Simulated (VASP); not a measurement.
# Ge2Sb2O (I4/mmm) in VASP: a series of runs

Ge2Sb2O is run at these levels: PBE; tasks: relaxation of cell and atoms, single point.

Everything below comes from runs of VASP 6.6.1. Logs are shortened: lines on timing, memory, paths and dates and some standing lists are left out, and cuts for length are marked.

**1. The cell of the first run**

It takes space group I4/mmm (No. 139, tetragonal). Conventional cell: a = 4.490 Å, b = 4.490 Å, c = 11.247 Å, α = 90.00°, β = 90.00°, γ = 90.00°. Within 3.7 Å of Ge (site symmetry -4m2) lie 2 Sb at 2.81 Å and 4 Ge at 3.17 Å and 4 O at 3.60 Å. Sb (site symmetry mmm) has 2 O at 2.24 Å and 2 Ge at 2.81 Å within 3.0 Å. Within 3.0 Å of O (site symmetry 4/mmm) lie 4 Sb at 2.24 Å.

The cell was generated, and may not be a known phase.

**2. Relaxation of cell and atoms, PBE**

The input, INCAR:

```
  ALGO = Normal
  EDIFF = 1E-6
  EDIFFG = -0.04
  ENCUT = 600
  GGA = PE
  IBRION = 2
  ISIF = 3
  ISMEAR = 0
  LASPH = True
  LCHARG = False
  LREAL = False
  LWAVE = False
  NELM = 60
  NSW = 90
  PREC = Accurate
  SIGMA = 0.1
```

The input, KPOINTS:

```
k-points
0
Gamma
  6 6 6
```

The input, POSCAR:

```
Ge2Sb2O
1.0
   -2.2448641208      2.2448641208      5.6234783119
    2.2448641208     -2.2448641208      5.6234783119
    2.2448641208      2.2448641208     -5.6234783119
Ge Sb O
2 2 1
Direct
    0.7500000000      0.2500000000      0.5000000000
    0.2500000000      0.7500000000      0.5000000000
    0.5000000000      0.0000000000      0.5000000000
    0.0000000000      0.5000000000      0.5000000000
    0.0000000000      0.0000000000      0.0000000000
```

Potentials or basis: VASP PAW PBE potentials, release 64 (Ge_d, Sb, O).

Run with:

```
$ cat potpaw_PBE.64/Ge_d/POTCAR potpaw_PBE.64/Sb/POTCAR potpaw_PBE.64/O/POTCAR > POTCAR
$ mpirun -np 1 vasp_std > vasp.out
```

OUTCAR:

```text
EDIFF = 1E-6
   EDIFFG = -0.04
   ENCUT = 600
   GGA = PE
   IBRION = 2
   ISIF = 3
   ISMEAR = 0
   LASPH = True
   LREAL = False
   NELM = 60
   NSW = 90
   PREC = Accurate

 ion  position               nearest neighbor table
   1  0.750  0.250  0.500-   3 2.81   4 2.81
   2  0.250  0.750  0.500-   3 2.81   4 2.81
   3  0.500  0.000  0.500-   5 2.24   5 2.24   1 2.81   2 2.81   4 3.17   4 3.17   4 3.17   4 3.17

   4  0.000  0.500  0.500-   5 2.24   5 2.24   1 2.81   2 2.81   3 3.17   3 3.17   3 3.17   3 3.17

   5  0.000  0.000  0.000-   3 2.24   4 2.24   4 2.24   3 2.24

  LATTYP: Found a body centered tetragonal cell.
 ALAT       =     4.4897282416
 C/A-ratio  =     2.5050417350

  Lattice vectors:

 A1 = (  -2.2448641208,   2.2448641208,   5.6234783119)
 A2 = (   2.2448641208,  -2.2448641208,   5.6234783119)
 A3 = (   2.2448641208,   2.2448641208,  -5.6234783119)

Analysis of symmetry for initial positions (statically):
=====================================================================
 Subroutine PRICEL returns:
 Original cell was already a primitive cell.

 Routine SETGRP: Setting up the symmetry group for a
 body centered tetragonal supercell.

 Subroutine GETGRP returns: Found 16 space group operations
 (whereof 16 operations were pure point group operations)
 out of a pool of 16 trial point group operations.

The static configuration has the point symmetry D_4h.

Analysis of symmetry for dynamics (positions and initial velocities):
=====================================================================
 Subroutine PRICEL returns:
 Original cell was already a primitive cell.

 Routine SETGRP: Setting up the symmetry group for a
 body centered tetragonal supercell.

 Subroutine GETGRP returns: Found 16 space group operations
 (whereof 16 operations were pure point group operations)
 out of a pool of 16 trial point group operations.

The dynamic configuration has the point symmetry D_4h.

 Subroutine INISYM returns: Found 16 space group operations
 (whereof 16 operations are pure point group operations),
 and found     1 'primitive' translations

----------------------------------------------------------------------------------------

                                     Primitive cell

  volume of cell :     113.3562

  direct lattice vectors                    reciprocal lattice vectors
    -2.244864121  2.244864121  5.623478312     0.000000000  0.222730630  0.088912942
     2.244864121 -2.244864121  5.623478312     0.222730630  0.000000000  0.088912942
     2.244864121  2.244864121 -5.623478312     0.222730630  0.222730630  0.000000000

  length of vectors
     6.457734755  6.457734755  6.457734755     0.239821694  0.239821694  0.314988678

  position of ions in fractional coordinates (direct lattice)
     0.750000000  0.250000000  0.500000000
     0.250000000  0.750000000  0.500000000
     0.500000000  0.000000000  0.500000000
     0.000000000  0.500000000  0.500000000
     0.000000000  0.000000000  0.000000000

  ion indices of the primitive-cell ions
   primitive index   ion index
                 1           1
                 2           2
                 3           3
                 4           4
                 5           5

----------------------------------------------------------------------------------------

 KPOINTS: k-points

Automatic generation of k-mesh.
 Grid dimensions read from file:
 generate k-points for:    6    6    6

 Generating k-lattice:

  Cartesian coordinates                     Fractional coordinates (reciprocal lattice)
     0.000000000  0.037121772  0.014818824     0.166666667  0.000000000 -0.000000000
     0.037121772  0.000000000  0.014818824     0.000000000  0.166666667 -0.000000000
     0.037121772  0.037121772  0.000000000     0.000000000  0.000000000  0.166666667

  Length of vectors
     0.039970282  0.039970282  0.052498113

  Shift w.r.t. Gamma in fractional coordinates (k-lattice)
     0.000000000  0.000000000  0.000000000

 Subroutine IBZKPT returns following result:
 ===========================================

 Found     30 irreducible k-points:

 Following reciprocal coordinates:
            Coordinates               Weight
  0.000000  0.000000  0.000000      1.000000
  0.166667  0.000000 -0.000000      8.000000
  0.333333  0.000000 -0.000000      8.000000
  0.500000  0.000000  0.000000      4.000000
  0.166667  0.166667  0.000000      8.000000
  0.333333  0.166667  0.000000     16.000000
[... 16 lines left out ...]
 -0.333333 -0.333333  0.166667      8.000000
 -0.166667 -0.333333  0.166667      8.000000
 [... further k-points ...]
   k-points           NKPTS =     30   k-points in BZ     NKDIM =     30   number of bands    NBANDS=     26
   number of dos      NEDOS =    301   number of ions     NIONS =      5
   total plane-waves  NPLWV = 157464
   dimension x,y,z NGX =    54 NGY =   54 NGZ =   54
   dimension x,y,z NGXF=   108 NGYF=  108 NGZF=  108
   ions per type =               2   2   1
   NGX,Y,Z   is equivalent  to a cutoff of  13.90, 13.90, 13.90 a.u.
   NGXF,Y,Z  is equivalent  to a cutoff of  27.80, 27.80, 27.80 a.u.
 SYSTEM =  unknown system
   PREC   = accura    normal or accurate (medium, high low for compatibility)
   ISTART =      0    job   : 0-new  1-cont  2-samecut
   ICHARG =      2    charge: 1-file 2-atom 10-const
   ISPIN  =      1    spin polarized calculation?
   LNONCOLLINEAR =      F non collinear calculations
   LSORBIT =      F    spin-orbit coupling
   LASPH  =      T    aspherical Exc in radial PAW
   ENCUT  =  600.0 eV  44.10 Ry    6.64 a.u.  12.90 12.90 12.90*2*pi/ulx,y,z
   NELM   =     60;   NELMIN=  2; NELMDL= -5     # of ELM steps
   EDIFF  = 0.1E-05   stopping-criterion for ELM
   LREAL  =      F    real-space projection
   EDIFFG = -.4E-01   stopping-criterion for IOM
   NSW    =     90    number of steps for IOM
   IBRION =      2    ionic relax: 0-MD 1-quasi-New 2-CG
   NFREE  =      1    steps in history (QN), initial steepest desc. (CG)
   ISIF   =      3    stress and relaxation
   ISYM   =      2    0-nonsym 1-usesym 2-fastsym
   POTIM  = 0.5000    time-step for ionic-motion
   TEBEG  =    0.0;   TEEND  =   0.0 temperature during run
   PSTRESS=    0.0 pullay stress
   NELECT =      44.0000    total number of electrons
   NUPDOWN=      -1.0000    fix difference up-down
   EMIN   =  10.00;   EMAX   =-10.00  energy-range for DOS
   EFERMI =   0.00;   METHOD = LEGACY
   ISMEAR =     0;   SIGMA  =   0.10  broadening in eV -4-tet -1-fermi 0-gaus
   EFERMI_NEDOS =   21; number of points for ismear=-14 and -15
   IALGO  =     38    algorithm
   IMIX   =      4    mixing-type and parameters
     AMIX     =   0.40;   BMIX     =  1.00
     AMIX_MAG =   1.60;   BMIX_MAG =  1.00
  volume/ion in A,a.u.               =      22.67       152.99
  Fermi-wavevector in a.u.,A,eV,Ry     =   1.194201  2.256712 19.403479  1.426115
  Thomas-Fermi vector in A             =   2.330197
   LORBIT       =      0    0 simple, 1 ext, 2 COOP (PROOUT), +10 PAW based schemes
   GGA     = PE    functional components
   LHFCALC =     F    Hartree Fock is set to
   AEXX    =    0.0000 exact exchange contribution
   IVDW    =     0    specifies the selected vdW correction
   LEPSILON=     F    determine dielectric tensor
   LRPA    =     F    only Hartree local field effects (RPA)
 conjugate gradient relaxation of ions
 non-spin polarized calculation
 Gauss-broadening in eV      SIGMA  =   0.10
  energy-cutoff  :      600.00
  volume of cell :      113.36
 maximum number of plane-waves:      3820
 NGX is ok and might be reduce to    54

--------------------------------------- Ionic step        1  -------------------------------------------

 number of electron      43.9999996 magnetization

 Free energy of the ion-electron system (eV)
  ---------------------------------------------------
  ext. energy  EPLUGINS =         0.00000000
  ---------------------------------------------------
  free energy    TOTEN  =       -21.88483875 eV

  energy without entropy =      -21.87377277  energy(sigma->0) =      -21.87930576

------------------------ aborting loop because EDIFF is reached ----------------------------------------

  FORCE on cell =-STRESS in cart. coord.  units (eV):
  Direction    XX          YY          ZZ          XY          YZ          ZX
  --------------------------------------------------------------------------------------
  -------------------------------------------------------------------------------------
  Total       -0.6009939     -0.6009939      1.9095009      0.0000000     -0.0000000      0.0000000
  in kB       -8.4944552     -8.4944552     26.9889084      0.0000000     -0.0000000      0.0000000
  external PRESSURE =       3.3333326 kB  Pullay stress =       0.0000000 kB
[... 63 lines left out ...]
  energy  without entropy=      -21.8940924126  energy(sigma->0) =      -21.89896653

--------------------------------------- Ionic step        3  -------------------------------------------

 number of electron      43.9999987 magnetization

 Free energy of the ion-electron system (eV)
  ---------------------------------------------------
  ext. energy  EPLUGINS =         0.00000000
  ---------------------------------------------------
  free energy    TOTEN  =       -21.90403392 eV

  energy without entropy =      -21.89419818  energy(sigma->0) =      -21.89911605

 E-fermi :   5.7715     XC(G=0):  -9.9120

 val. band max:        5.7208027312   @ k =   0.1667   0.0000  -0.0000
 cond. band min:       5.7789567132   @ k =  -0.3333  -0.3333   0.1667
 fundamental gap:      0.0581539820
 Fermi energy:         5.7714953090

 k-point     1 :       0.0000    0.0000    0.0000
  band No.  band energies     occupation
      1     -18.8241      2.00000
      2     -18.7991      2.00000
      3     -18.7962      2.00000
      4     -18.7807      2.00000
      5     -18.7807      2.00000
      6     -18.7682      2.00000
[... 685 lines left out ...]
     25       9.2555      0.00000
     26       9.4223      0.00000

 [... further k-points ...]

------------------------ aborting loop because EDIFF is reached ----------------------------------------

  FORCE on cell =-STRESS in cart. coord.  units (eV):
  Direction    XX          YY          ZZ          XY          YZ          ZX
  --------------------------------------------------------------------------------------
  -------------------------------------------------------------------------------------
  Total        0.1183528      0.1183528      0.0665189      0.0000000     -0.0000000      0.0000000
  in kB        1.6627101      1.6627101      0.9345090      0.0000000     -0.0000000      0.0000000
  external PRESSURE =       1.4199764 kB  Pullay stress =       0.0000000 kB
[... 20 lines left out ...]
  FREE ENERGIE OF THE ION-ELECTRON SYSTEM (eV)
  ---------------------------------------------------
  free  energy   TOTEN  =       -21.9040339174 eV

  energy  without entropy=      -21.8941981754  energy(sigma->0) =      -21.89911605

 reached required accuracy - stopping structural energy minimisation
```

Run time: 5.4 min. Hardware: 1 thread of Intel Xeon 6975P-C (Granite Rapids), shared host; peak memory 0.47 GiB.

Results:

* Free energy: -21.9040 eV
* Relaxed volume: 22.81 Å³/atom
* Relaxed cell: a = 6.532 Å, b = 6.532 Å, c = 6.532 Å, α = 140.02°, β = 140.02°, γ = 57.82°
* Space group after relaxing (to 0.1 Å): I4/mmm (No. 139)
* Energy gained by relaxing: 3.8 meV/atom
* Ionic steps: 3
* Pressure after relaxing: 0.1 GPa
* Band gap on the k mesh: zero (bands 22 and 23 overlap by 1.27 eV)

Step by step:
| step | energy change (eV) | largest force (eV/Å) | pressure (GPa) | volume (Å³) |
| --- | --- | --- | --- | --- |
| 1 | 0.0000 | 0.0000 | 0.33 | 113.36 |
| 2 | -0.0190 | 0.0000 | 0.15 | 114.11 |
| 3 | -0.0192 | 0.0000 | 0.14 | 114.04 |

Final structure:
```
Ge Sb O
1.0
    -2.23301    2.23301    5.71783
     2.23301   -2.23301    5.71783
     2.23301    2.23301   -5.71783
Ge Sb O
2 2 1
Direct
  0.75000 0.25000 0.50000
  0.25000 0.75000 0.50000
  0.50000 0.00000 0.50000
  0.00000 0.50000 0.50000
  0.00000 0.00000 0.00000
```

Caveat: spin-orbit coupling is left out, which moves the levels of the heavy elements.

**3. Single point, PBE**

This run uses another cell than the first one, of 22.94 Å³/atom.

The input, INCAR:

```
SYSTEM = Ge2Sb2O
PREC     = Accurate       ! precision mode
ENCUT    = 520            ! plane-wave cutoff, eV
EDIFF    = 1E-6           ! SCF threshold, eV
ISMEAR   = 0              ! smearing method
SIGMA    = 0.1            ! smearing width, eV
LREAL    = .False.        ! projectors in reciprocal space
LASPH    = .True.         ! aspherical terms in the spheres
NELM     = 100            ! most SCF steps
ALGO     = Normal         ! electronic algorithm
ISIF     = 2              ! what is computed and relaxed
LWAVE    = .False.        ! write WAVECAR
LCHARG   = .False.        ! write CHGCAR
GGA      = PE             ! functional
NBANDS   = 30             ! bands
```

The input, KPOINTS:

```
Automatic mesh
0
Gamma
  12 12 12
  0 0 0
```

Changes to POSCAR since step 2:

```diff
@@ -2,5 +2,5 @@
 1.0
-   -2.2448641208      2.2448641208      5.6234783119
-    2.2448641208     -2.2448641208      5.6234783119
-    2.2448641208      2.2448641208     -5.6234783119
+   -2.2394180711      2.2394180711      5.7181046138
+    2.2394180711     -2.2394180711      5.7181046138
+    2.2394180711      2.2394180711     -5.7181046138
 Ge Sb O
```

Potentials or basis: VASP PAW PBE potentials, release 64 (Ge_d, Sb, O).

Run with:

```
$ cat potpaw_PBE.64/Ge_d/POTCAR potpaw_PBE.64/Sb/POTCAR potpaw_PBE.64/O/POTCAR > POTCAR
$ mpirun -np 1 vasp_std > vasp.out
```

OUTCAR:

```text
SYSTEM = Ge2Sb2O
   PREC = Accurate
   ENCUT = 520
   EDIFF = 1E-6
   ISMEAR = 0
   LREAL = .False.
   LASPH = .True.
   NELM = 100
   ISIF = 2
   GGA = PE

 ion  position               nearest neighbor table
   1  0.750  0.250  0.500-   3 2.86   4 2.86
   2  0.250  0.750  0.500-   3 2.86   4 2.86
   3  0.500  0.000  0.500-   5 2.24   5 2.24   1 2.86   2 2.86   4 3.17   4 3.17   4 3.17   4 3.17

   4  0.000  0.500  0.500-   5 2.24   5 2.24   1 2.86   2 2.86   3 3.17   3 3.17   3 3.17   3 3.17

   5  0.000  0.000  0.000-   3 2.24   4 2.24   4 2.24   3 2.24

  LATTYP: Found a body centered tetragonal cell.
 ALAT       =     4.4788361422
 C/A-ratio  =     2.5533886180

  Lattice vectors:

 A1 = (  -2.2394180711,   2.2394180711,   5.7181046138)
 A2 = (   2.2394180711,  -2.2394180711,   5.7181046138)
 A3 = (   2.2394180711,   2.2394180711,  -5.7181046138)

Analysis of symmetry for initial positions (statically):
=====================================================================
 Subroutine PRICEL returns:
 Original cell was already a primitive cell.

[... 177 lines left out ...]

 val. band max:        5.7048296807   @ k =  -0.4167   0.5000   0.3333
 cond. band min:       5.7119686353   @ k =  -0.3333  -0.3333   0.1667
 fundamental gap:      0.0071389546
 Fermi energy:         5.7112498329

 k-point     1 :       0.0000    0.0000    0.0000
  band No.  band energies     occupation
      1     -18.8365      2.00000
      2     -18.8187      2.00000
      3     -18.8122      2.00000
      4     -18.8009      2.00000
      5     -18.8009      2.00000
      6     -18.7916      2.00000
[... 781 lines left out ...]
     29      11.3472      0.00000
     30      11.6945      0.00000

 [... further k-points ...]

------------------------ aborting loop because EDIFF is reached ----------------------------------------

  FORCE on cell =-STRESS in cart. coord.  units (eV):
  Direction    XX          YY          ZZ          XY          YZ          ZX
  --------------------------------------------------------------------------------------
  -------------------------------------------------------------------------------------
  Total       -0.2865427     -0.2865427     -0.0396951      0.0000000      0.0000000      0.0000000
  in kB       -4.0023727     -4.0023727     -0.5544528      0.0000000      0.0000000      0.0000000
  external PRESSURE =      -2.8530660 kB  Pullay stress =       0.0000000 kB

 VOLUME and BASIS-vectors are now :
 -----------------------------------------------------------------------------
  energy-cutoff  :      520.00
  volume of cell :      114.71
      direct lattice vectors                 reciprocal lattice vectors
    -2.239418071  2.239418071  5.718104614     0.000000000  0.223272290  0.087441562
     2.239418071 -2.239418071  5.718104614     0.223272290  0.000000000  0.087441562
     2.239418071  2.239418071 -5.718104614     0.223272290  0.223272290  0.000000000

 POSITION                                       TOTAL-FORCE (eV/Angst)
 -----------------------------------------------------------------------------------
     -0.00000      2.23942      2.85905         0.000000     -0.000000     -0.000000
      2.23942     -0.00000      2.85905        -0.000000      0.000000      0.000000
      0.00000      2.23942      0.00000         0.000000      0.000000      0.000000
      2.23942      0.00000      0.00000         0.000000      0.000000      0.000000
      0.00000      0.00000      0.00000         0.000000      0.000000      0.000000
 -----------------------------------------------------------------------------------
    total drift:                               -0.000000      0.000000     -0.000000

  FREE ENERGIE OF THE ION-ELECTRON SYSTEM (eV)
  ---------------------------------------------------
  free  energy   TOTEN  =       -21.8347655781 eV

  energy  without entropy=      -21.8222305882  energy(sigma->0) =      -21.82849808
```

stdout:

```text
POSCAR found type information on POSCAR GeSbO
 POSCAR found :  3 types and       5 ions
 scaLAPACK will be used
 LDA part: xc-table for (Slater+PW92), standard interpolation
 POSCAR, INCAR and KPOINTS ok, starting setup
 FFT: planning ... GRIDC
 FFT: planning ... GRID_SOFT
 FFT: planning ... GRID
 WAVECAR not read
 entering main loop
```

Wall time 10 min (1 thread of Intel Xeon 6975P-C (Granite Rapids), shared host); peak memory 0.71 GiB.

Results:

```
Free energy            : -21.8348 eV
Pressure               : -0.3 GPa
Band gap on the k mesh : zero (bands 22 and 23 overlap by 1.84 eV)
```

Stress tensor (GPa, compression positive):
```
-0.40  0.00  0.00
 0.00 -0.40  0.00
 0.00  0.00 -0.06
```

Levels at points of the mesh, in eV from the Fermi level:
```
           k point  band 20  band 21  band 22  band 23  band 24  band 25
(0.00, 0.00, 0.00)    -1.06    -1.06     0.10     0.10     3.04     3.57
(0.50, 0.00, 0.00)    -1.12    -0.95    -0.51     0.62     0.82     1.32
(0.50, 0.50, 0.00)    -2.29    -2.23    -1.54     0.45     1.10     2.38
(0.50, 0.50, 0.50)    -1.26    -1.26     0.17     0.63     1.00     1.00
```

Caveat: spin-orbit coupling is left out, which moves the levels of the heavy elements.

The gap in the log of VASP goes by the Fermi energy; the results here count the filled bands.